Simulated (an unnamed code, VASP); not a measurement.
## BaTiO3: VASP beside the unnamed code

The input INCAR:

```
SYSTEM = BaTiO3
ALGO     = Normal         ! electronic algorithm
EDIFF    = 1E-6           ! SCF threshold, eV
ENCUT    = 1340           ! plane-wave cutoff, eV
GGA      = PE             ! functional
GGA_COMPAT= .FALSE.      
ISIF     = 2              ! what is computed and relaxed
ISMEAR   = 0              ! smearing method
LASPH    = .TRUE.         ! aspherical terms in the spheres
LCHARG   = .FALSE.        ! write CHGCAR
LREAL    = .FALSE.        ! projectors in reciprocal space
LWAVE    = .FALSE.        ! write WAVECAR
NBANDS   = 28             ! bands
NELM     = 120            ! most SCF steps
PREC     = Accurate       ! precision mode
SIGMA    = 0.05           ! smearing width, eV
```

KPOINTS

```
k-points
0
G
  8 8 6
  0 0 0
```

The input POSCAR:

```
BaTiO3
1.0
    4.0451339662      0.0000000000      0.0000000000
    0.0000000000      4.0451339662      0.0000000000
    0.0000000000      0.0000000000      4.3278614634
Ba Ti O
1 1 3
Direct
    0.0000000000      0.0000000000      0.9863187693
    0.5000000000      0.5000000000      0.4690806688
    0.5000000000      0.5000000000      0.0378497747
    0.5000000000      0.0000000000      0.5173753936
    0.0000000000      0.5000000000      0.5173753936
```

Input for the unnamed code:

```yaml
crystal:
  lattice:
    - [4.0451339662, 0.0, 0.0]
    - [0.0, 4.0451339662, 0.0]
    - [0.0, 0.0, 4.3278614634]
  atoms:
    - { symbol: Ba, position: [0.0, 0.0, 0.9863187693] }
    - { symbol: Ti, position: [0.5, 0.5, 0.4690806688] }
    - { symbol: O, position: [0.5, 0.5, 0.0378497747] }
    - { symbol: O, position: [0.5, 0.0, 0.5173753936] }
    - { symbol: O, position: [0.0, 0.5, 0.5173753936] }
basis:
  ecutwfc: 420
kpoints:
  mp_grid: { grid: [8, 8, 6] }
hamiltonian:
  xc: pbe
scf:
  occupations: { method: gaussian, width: 0.05 }
output:
  forces: true
  stress: true
  eigenvalues: true
```

Change from the starting cell: strain +0.015 along x and y, +0.030 along z, atoms carried along.

Alike in both runs: task single point; functional PBE; k mesh 8 × 8 × 6; occupations gaussian, width 0.05 eV; no spin polarisation.

|  | VASP | unnamed code |
| --- | --- | --- |
| version | VASP 6.6.1 | unnamed code |
| potentials or method | VASP PAW PBE potentials, release 64 (Ba_sv, Ti_sv, O_h) | scalar-relativistic, plane waves, PAW |
| plane-wave cutoff (eV) | 1340 | 420 |
| valence electrons in the cell | 40 | 40 |

The unnamed code gave:

```
gap on the k mesh at the Fermi level (eV)                     : 1.70
least direct gap on the mesh (eV)                             : 2.28
pressure (GPa)                                                : -8.0
traceless stress, the component that is largest in VASP (GPa) : -1.06
rms of the force components (eV/Å)                            : 0.305
```

Question: Which values does VASP return?

Answer: gap on the k mesh at the Fermi level (eV): 1.66; least direct gap on the mesh (eV): 2.25; pressure (GPa): -6.9; traceless stress, the component that is largest in VASP (GPa): -1.15; rms of the force components (eV/Å): 0.292.

Atom by atom the forces differ by 0.017 eV/Å (rms over components).

Neither program's run includes spin-orbit coupling.

Cost of the runs:

|  | VASP | unnamed code |
| --- | --- | --- |
| wall time | not given | 4.8 s |
| run on | 1 core | 2 threads |
| processor | Intel Xeon Platinum 8559C (Emerald Rapids) | Arm Neoverse V2 |
| launch command | `mpirun -np 1 vasp_std > vasp.out` | `dft run input.yaml --threads 2 --pin off --max-ram 5120MiB --backend cpu --events-out ev --progress --plain --runs-dir out` |

Each run was timed once on a shared host, so it is rough. A time includes anything else that the run computed. The unnamed code was a development build. These times show the scale of the cost.
